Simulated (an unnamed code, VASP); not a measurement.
## Au: VASP beside the unnamed code

File INCAR:

```
SYSTEM = Au
PREC = Accurate
ENCUT = 520
EDIFF = 1E-7
ISMEAR = -1
SIGMA = 0.05
LREAL = .FALSE.
LASPH = .TRUE.
NELM = 60
ALGO = Normal
ISIF = 2
LWAVE = .FALSE.
LCHARG = .FALSE.
LDIPOL = .TRUE.
IDIPOL = 3
DIPOL = 0.5 0.5 0.500
GGA = CA
NBANDS = 36
```

KPOINTS

```
Automatic mesh
0
G
  13 9 1
  0 0 0
```

POSCAR

```
Au
1.0
    2.8626073067      0.0000000000      0.0000000000
    0.0000000000      4.0483380768      0.0000000000
    0.0000000000      0.0000000000     21.7252000000
Au
5
Direct
    0.0000000000      0.0000000000      0.3682356294
    0.5000000000      0.5000000000      0.4341178145
    0.0000000000      0.0000000000      0.5000000000
    0.5000000000      0.5000000000      0.5658821855
    0.0000000000      0.0000000000      0.6317643706
```

Input for the unnamed code:

```yaml
crystal:
  lattice:
    - [2.8626073067, 0.0, 0.0]
    - [0.0, 4.0483380768, 0.0]
    - [0.0, 0.0, 21.7252]
  atoms:
    - { symbol: Au, position: [0.0, 0.0, 0.3682356294] }
    - { symbol: Au, position: [0.5, 0.5, 0.4341178145] }
    - { symbol: Au, position: [0.0, 0.0, 0.5] }
    - { symbol: Au, position: [0.5, 0.5, 0.5658821855] }
    - { symbol: Au, position: [0.0, 0.0, 0.6317643706] }
kpoints:
  mp_grid: { grid: [13, 9, 1] }
scf:
  occupations: { method: fermi_dirac, width: 0.05 }
hamiltonian:
  xc: lda
  pseudopotentials: { kind: paw }
output:
  forces: true
  stress: true
  eigenvalues: true
  populations: true
efield:
  axis: 3
  amplitude: 0
  dipole_correction: true
```

Alike in both runs: task single point; functional LDA; k mesh 13 × 9 × 1; occupations fermi-dirac, width 0.05 eV; no spin polarisation.

|  | VASP | unnamed code |
| --- | --- | --- |
| version | VASP 6.6.1 | unnamed code |
| potentials or method | VASP PAW LDA potentials, release 64 (Au) | PAW with the unnamed code's default frozen-core files, scalar-relativistic |
| plane-wave cutoff (eV) | 520 | 420 |
| valence electrons in the cell | 55 | 95 |

```tsv
	VASP	unnamed code	unnamed code less VASP
rms of the force components (eV/Å)	0.284	0.291	+0.0071
```

LDA's correlation is that of Perdew and Zunger in VASP and of Perdew and Wang (1992) in the unnamed code. Atom by atom the forces differ by 0.013 eV/Å (rms over components). VASP's potentials hold 55 valence electrons a cell and the unnamed code's 95, so a difference there can come from the potentials and not from the codes.

Spin-orbit coupling is off throughout.

How long it took:

- unnamed code: 23 s of wall time on 2 threads of an Intel Xeon Platinum 8375C (Ice Lake), started by `dft run input.yaml --threads 2 --pin off --max-ram 4096MiB --backend cpu --events-out ev --progress --plain --runs-dir out`.

Each run was timed once on a host shared with other jobs, which can slow it. A run may also have computed things that aren't shown. The unnamed code was a development build. These times show the scale of the cost.
